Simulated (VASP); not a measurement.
# Be7Te (P-6m2) in VASP: further runs, part 3 of 3

VASP 6.6.1. Earlier steps stand in the parts before.

## Step 4: Relaxation of cell and atoms, PBE

This run uses another cell than the first one, of 13.63 Å³/atom.

Input file INCAR:

```
PREC = Accurate
ENCUT = 600
EDIFF = 1E-7
ISMEAR = 0
SIGMA = 0.2
LREAL = F
LASPH = T
NELM = 120
ALGO = Normal
ISIF = 3
LWAVE = F
LCHARG = F
GGA = PE
IBRION = 2
NSW = 36
EDIFFG = -0.08
GGA_COMPAT = F
NELMIN = 4
```

Input file KPOINTS:

```
regular mesh
0
Gamma
  4 4 4
```

Input file POSCAR:

```
Be7Te
1.0
    5.3861727300      0.0000000000      0.0000000000
   -2.6930863600      4.6645624100      0.0000000000
    0.0000000000      0.0000000000      4.3391669400
Be Te
7 1
Direct
    0.9996074400      0.4998037200      0.0000000000
    0.5001962800      0.0003925600      0.0000000000
    0.5001962800      0.4998037200      0.0000000000
    0.1649293900      0.8350706100      0.5000000000
    0.1649293900      0.3298587800      0.5000000000
    0.6701412200      0.8350706100      0.5000000000
    0.6666666700      0.3333333300      0.5000000000
    0.0000000000      0.0000000000      0.0000000000
```

Potentials or basis: VASP PAW PBE potentials, release 64 (Be, Te).

Launch:

```
$ cat potpaw_PBE.64/Be/POTCAR potpaw_PBE.64/Te/POTCAR > POTCAR
$ mpirun -np 1 vasp_std > vasp.out
```

OUTCAR:

```text
PREC = Accurate
   ENCUT = 600
   EDIFF = 1E-7
   ISMEAR = 0
   LREAL = F
   LASPH = T
   NELM = 120
   ISIF = 3
   GGA = PE
   IBRION = 2
   NSW = 36
   EDIFFG = -0.08
   NELMIN = 4

 ion  position               nearest neighbor table
   1  1.000  0.500  0.000-   8 2.69   8 2.69
   2  0.500  0.000  0.000-   8 2.69   8 2.69
   3  0.500  0.500  0.000-   8 2.69   8 2.69
   4  0.165  0.835  0.500-   8 2.66   8 2.66
   5  0.165  0.330  0.500-   8 2.66   8 2.66
   6  0.670  0.835  0.500-   8 2.66   8 2.66
   7  0.667  0.333  0.500-
   8  0.000  0.000  0.000-   5 2.66   5 2.66   4 2.66   4 2.66   6 2.66   6 2.66   1 2.69   1 2.69
                             3 2.69   3 2.69   2 2.69   2 2.69

  LATTYP: Found a hexagonal cell.
 ALAT       =     5.3861727300
 C/A-ratio  =     0.8056122886

  Lattice vectors:

 A1 = (   5.3861727300,   0.0000000000,   0.0000000000)
 A2 = (  -2.6930863600,   4.6645624100,   0.0000000000)
 A3 = (   0.0000000000,   0.0000000000,   4.3391669400)

Analysis of symmetry for initial positions (statically):
=====================================================================
 Subroutine PRICEL returns:
 Original cell was already a primitive cell.

 Routine SETGRP: Setting up the symmetry group for a
 hexagonal supercell.

 Subroutine GETGRP returns: Found 12 space group operations
 (whereof 12 operations were pure point group operations)
 out of a pool of 24 trial point group operations.

The static configuration has the point symmetry D_3h.

Analysis of symmetry for dynamics (positions and initial velocities):
=====================================================================
 Subroutine PRICEL returns:
 Original cell was already a primitive cell.

 Routine SETGRP: Setting up the symmetry group for a
 hexagonal supercell.

 Subroutine GETGRP returns: Found 12 space group operations
 (whereof 12 operations were pure point group operations)
 out of a pool of 24 trial point group operations.

The dynamic configuration has the point symmetry D_3h.

 Subroutine INISYM returns: Found 12 space group operations
 (whereof 12 operations are pure point group operations),
 and found     1 'primitive' translations

----------------------------------------------------------------------------------------

                                     Primitive cell

  volume of cell :     109.0178

  direct lattice vectors                    reciprocal lattice vectors
     5.386172730  0.000000000  0.000000000     0.185660589  0.107191191  0.000000000
    -2.693086360  4.664562410  0.000000000     0.000000000  0.214382382  0.000000000
     0.000000000  0.000000000  4.339166940     0.000000000  0.000000000  0.230458983

  length of vectors
     5.386172730  5.386172725  4.339166940     0.214382382  0.214382382  0.230458983

  position of ions in fractional coordinates (direct lattice)
     0.999607440  0.499803720  0.000000000
     0.500196280  0.000392560  0.000000000
     0.500196280  0.499803720  0.000000000
     0.164929390  0.835070610  0.500000000
     0.164929390  0.329858780  0.500000000
     0.670141220  0.835070610  0.500000000
     0.666666670  0.333333330  0.500000000
     0.000000000  0.000000000  0.000000000

  ion indices of the primitive-cell ions
   primitive index   ion index
                 1           1
                 2           2
                 3           3
                 4           4
                 5           5
[... 43 lines left out ...]
  0.250000  0.250000  0.500000      6.000000
   k-points           NKPTS =     12   k-points in BZ     NKDIM =     12   number of bands    NBANDS=     15
   number of dos      NEDOS =    301   number of ions     NIONS =      8
   total plane-waves  NPLWV =  82944
   dimension x,y,z NGX =    48 NGY =   48 NGZ =   36
   dimension x,y,z NGXF=    96 NGYF=   96 NGZF=   72
   ions per type =               7   1
   NGX,Y,Z   is equivalent  to a cutoff of  14.82, 14.82, 13.79 a.u.
   NGXF,Y,Z  is equivalent  to a cutoff of  29.63, 29.63, 27.59 a.u.
 SYSTEM =  unknown system
   PREC   = accura    normal or accurate (medium, high low for compatibility)
   ISTART =      0    job   : 0-new  1-cont  2-samecut
   ICHARG =      2    charge: 1-file 2-atom 10-const
   ISPIN  =      1    spin polarized calculation?
   LNONCOLLINEAR =      F non collinear calculations
   LSORBIT =      F    spin-orbit coupling
   LASPH  =      T    aspherical Exc in radial PAW
   ENCUT  =  600.0 eV  44.10 Ry    6.64 a.u.  10.76 10.76  8.67*2*pi/ulx,y,z
   NELM   =    120;   NELMIN=  4; NELMDL= -5     # of ELM steps
   EDIFF  = 0.1E-06   stopping-criterion for ELM
   LREAL  =      F    real-space projection
   EDIFFG = -.8E-01   stopping-criterion for IOM
   NSW    =     36    number of steps for IOM
   IBRION =      2    ionic relax: 0-MD 1-quasi-New 2-CG
   NFREE  =      1    steps in history (QN), initial steepest desc. (CG)
   ISIF   =      3    stress and relaxation
   ISYM   =      2    0-nonsym 1-usesym 2-fastsym
   POTIM  = 0.5000    time-step for ionic-motion
   TEBEG  =    0.0;   TEEND  =   0.0 temperature during run
   PSTRESS=    0.0 pullay stress
   NELECT =      20.0000    total number of electrons
   NUPDOWN=      -1.0000    fix difference up-down
   EMIN   =  10.00;   EMAX   =-10.00  energy-range for DOS
   EFERMI =   0.00;   METHOD = LEGACY
   ISMEAR =     0;   SIGMA  =   0.20  broadening in eV -4-tet -1-fermi 0-gaus
   EFERMI_NEDOS =   21; number of points for ismear=-14 and -15
   IALGO  =     38    algorithm
   IMIX   =      4    mixing-type and parameters
     AMIX     =   0.40;   BMIX     =  1.00
     AMIX_MAG =   1.60;   BMIX_MAG =  1.00
  volume/ion in A,a.u.               =      13.63        91.96
  Fermi-wavevector in a.u.,A,eV,Ry     =   0.930220  1.757861 11.773246  0.865309
  Thomas-Fermi vector in A             =   2.056585
   LORBIT       =      0    0 simple, 1 ext, 2 COOP (PROOUT), +10 PAW based schemes
   GGA     = PE    functional components
   LHFCALC =     F    Hartree Fock is set to
   AEXX    =    0.0000 exact exchange contribution
   IVDW    =     0    specifies the selected vdW correction
   LEPSILON=     F    determine dielectric tensor
   LRPA    =     F    only Hartree local field effects (RPA)
 conjugate gradient relaxation of ions
 non-spin polarized calculation
 Gauss-broadening in eV      SIGMA  =   0.20
  energy-cutoff  :      600.00
  volume of cell :      109.02
 maximum number of plane-waves:      3666
 NGX is ok and might be reduce to    48

--------------------------------------- Ionic step        1  -------------------------------------------

 number of electron      20.0000000 magnetization

 Free energy of the ion-electron system (eV)
  ---------------------------------------------------
  ext. energy  EPLUGINS =         0.00000000
  ---------------------------------------------------
  free energy    TOTEN  =       -22.83105936 eV

  energy without entropy =      -22.74952757  energy(sigma->0) =      -22.79029347

 E-fermi :   5.8235     XC(G=0):  -9.6224

 val. band max:        5.7883026574   @ k =   0.5000   0.0000   0.2500
 cond. band min:       5.8263953388   @ k =   0.0000   0.0000   0.2500
 fundamental gap:      0.0380926814
 Fermi energy:         5.8235100841

 k-point     1 :       0.0000    0.0000    0.0000
  band No.  band energies     occupation
      1      -7.9998      2.00000
      2      -0.5475      2.00000
      3      -0.4668      2.00000
      4      -0.4668      2.00000
      5       0.3414      2.00000
      6       2.3646      2.00000
      7       2.5179      2.00000
      8       2.5179      2.00000
      9       3.2891      2.00000
     10       5.8838      0.66990
     11       7.2783      0.00000
     12       7.2783      0.00000
     13       7.5627      0.00000
     14       7.8989      0.00000
[... 316 lines left out ...]
  FREE ENERGIE OF THE ION-ELECTRON SYSTEM (eV)
  ---------------------------------------------------
  free  energy   TOTEN  =       -24.0951788582 eV

  energy  without entropy=      -24.0407692089  energy(sigma->0) =      -24.06797403

[... ionic steps 4 to 13 ...]

--------------------------------------- Ionic step       14  -------------------------------------------

 number of electron      20.0000000 magnetization

------------------------ aborting loop because EDIFF is reached ----------------------------------------
[... 79 lines left out ...]
--------------------------------------- Ionic step       16  -------------------------------------------

 number of electron      20.0000000 magnetization

 Free energy of the ion-electron system (eV)
  ---------------------------------------------------
  ext. energy  EPLUGINS =         0.00000000
  ---------------------------------------------------
  free energy    TOTEN  =       -24.90482515 eV

  energy without entropy =      -24.83649838  energy(sigma->0) =      -24.87066176

 E-fermi :   7.0138     XC(G=0): -10.1650

 val. band max:        6.9827029973   @ k =   0.2500   0.0000   0.2500
 cond. band min:       7.0938603111   @ k =   0.2500   0.0000   0.5000
 fundamental gap:      0.1111573138
 Fermi energy:         7.0137836385

 k-point     1 :       0.0000    0.0000    0.0000
  band No.  band energies     occupation
      1      -7.0030      2.00000
      2      -0.3459      2.00000
      3       0.3161      2.00000
      4       0.3161      2.00000
      5       2.0329      2.00000
      6       2.5867      2.00000
      7       2.5867      2.00000
      8       3.3363      2.00000
      9       7.8669      0.00000
     10       7.8775      0.00000
     11       9.7106      0.00000
     12       9.7106      0.00000
     13      10.2701      0.00000
     14      10.7900      0.00000
[... 232 lines left out ...]
  FREE ENERGIE OF THE ION-ELECTRON SYSTEM (eV)
  ---------------------------------------------------
  free  energy   TOTEN  =       -24.9048251532 eV

  energy  without entropy=      -24.8364983766  energy(sigma->0) =      -24.87066176

 reached required accuracy - stopping structural energy minimisation
```

Run time: 6.9 min. Hardware: 1 thread of Intel Xeon 8481C, shared host; peak memory 0.29 GiB.

What came out:

```
Free energy                           : -24.9048 eV
Relaxed volume                        : 11.48 Å³/atom
Relaxed cell                          : a = 5.408 Å, b = 5.408 Å, c = 3.626 Å, α = 90.00°, β = 90.00°, γ = 120.00°
Space group after relaxing (to 0.1 Å) : P-6m2 (No. 187)
Energy gained by relaxing             : 259.2 meV/atom
Ionic steps                           : 16
Pressure after relaxing               : -0.3 GPa
Largest force after relaxing          : 0.064 eV/Å
Band gap on the k mesh                : zero (bands 10 and 11 overlap by 1.85 eV)
```

Forces on the atoms (eV/Å):
```
Be  -0.055 -0.032  0.000
Be   0.000  0.064  0.000
Be   0.055 -0.032  0.000
Be   0.013 -0.008  0.000
Be   0.000  0.015  0.000
Be  -0.013 -0.008  0.000
Be   0.000  0.000  0.000
Te   0.000  0.000  0.000
```

Stress tensor (GPa, compression positive):
```
-0.50  0.00  0.00
 0.00 -0.50  0.00
 0.00  0.00 -0.05
```

The path:
```tsv
step	energy change (eV)	largest force (eV/Å)	pressure (GPa)	volume (Å³)
1	0.0000	1.2297	-12.16	109.02
2	-1.0907	1.4521	-4.12	93.50
3	-1.2641	1.4818	2.92	86.29
4	-1.6215	0.8518	3.36	85.53
5	-1.7563	0.2214	5.02	84.75
6	-1.8640	0.2315	-0.47	90.10
7	-1.8656	0.2317	-1.19	90.96
8	-1.9048	0.2193	-0.92	91.12
9	-2.0236	0.1766	-0.29	91.49
10	-1.7580	2.0198	2.98	91.69
11	-2.0368	0.6116	0.23	91.60
12	-2.0393	0.5007	0.09	91.57
13	-2.0578	0.4121	0.03	91.73
14	-2.0607	0.3656	0.06	91.82
15	-2.0703	0.1798	-0.14	91.83
16	-2.0738	0.0640	-0.35	91.84
```

Final structure:
```cif
data_structure
_symmetry_space_group_name_H-M 'P 1'
_symmetry_Int_Tables_number 1
_cell_length_a 5.4080
_cell_length_b 5.4080
_cell_length_c 3.6260
_cell_angle_alpha 90.000
_cell_angle_beta 90.000
_cell_angle_gamma 120.000
_cell_volume 91.84
loop_
_atom_site_label
_atom_site_type_symbol
_atom_site_fract_x
_atom_site_fract_y
_atom_site_fract_z
_atom_site_occupancy
Be1 Be 0.96213 0.48107 0.00000 1
Be2 Be 0.51893 0.03787 0.00000 1
Be3 Be 0.51893 0.48107 0.00000 1
Be4 Be 0.20717 0.79283 0.50000 1
Be5 Be 0.20717 0.41435 0.50000 1
Be6 Be 0.58565 0.79283 0.50000 1
Be7 Be 0.66667 0.33333 0.50000 1
Te1 Te 0.00000 0.00000 0.00000 1
```

Caveat: the k points lie up to 0.43 Å⁻¹ apart in the final cell, too coarse for converged energies and pressures of a metal; the volume moved by over 15 % at a fixed basis, so the end points are rough; spin-orbit coupling is left out, which moves the levels of the heavy elements; the relaxation stopped at a loose force limit of 0.08 eV/Å, so its end isn't a converged minimum.

## Step 5: Overview

| cell | k mesh | gap on the mesh (eV) | pressure (GPa) | relaxed volume (Å³/atom) | largest force (eV/Å) |
| --- | --- | --- | --- | --- | --- |
| relaxed from a = 5.059, b = 5.059, c = 3.881 Å, angles 90.0, 90.0, 120.0°, 8 atoms, atomic positions A | 4 × 4 × 4 | none | -0.2 | 14.24 | 0.06 |
| relaxed from a = 4.389, b = 4.389, c = 5.210 Å, angles 90.0, 90.0, 120.0°, 8 atoms, atomic positions B | 4 × 4 × 3 | none | 0.0 | 17.98 | 0.07 |
| relaxed from a = 5.386, b = 5.386, c = 4.339 Å, angles 90.0, 90.0, 120.0°, 8 atoms, atomic positions C | 4 × 4 × 4 | none | -0.3 | 11.48 | 0.06 |

Alike in all rows: task relaxation of cell and atoms; level PBE; potentials or basis VASP PAW PBE potentials, release 64 (Be, Te); no spin polarisation; cutoff (eV) 600; smearing gaussian 0.2 eV.

Caveats: all runs use coarse meshes; the volume moved by over 15 % at a fixed basis, so the end points are rough; spin-orbit coupling is left out, which moves the levels of the heavy elements; the relaxation stopped at a loose force limit of 0.08 eV/Å, so its end isn't a converged minimum; this functional lacks dispersion, which binds layers or chains, so the pressure and a relaxed spacing across them are unreliable (at least some runs).

Total energies depend on the potentials used, so only differences within one code and one set of settings carry meaning.

The gap in the log of VASP goes by the Fermi energy; the results here count the filled bands.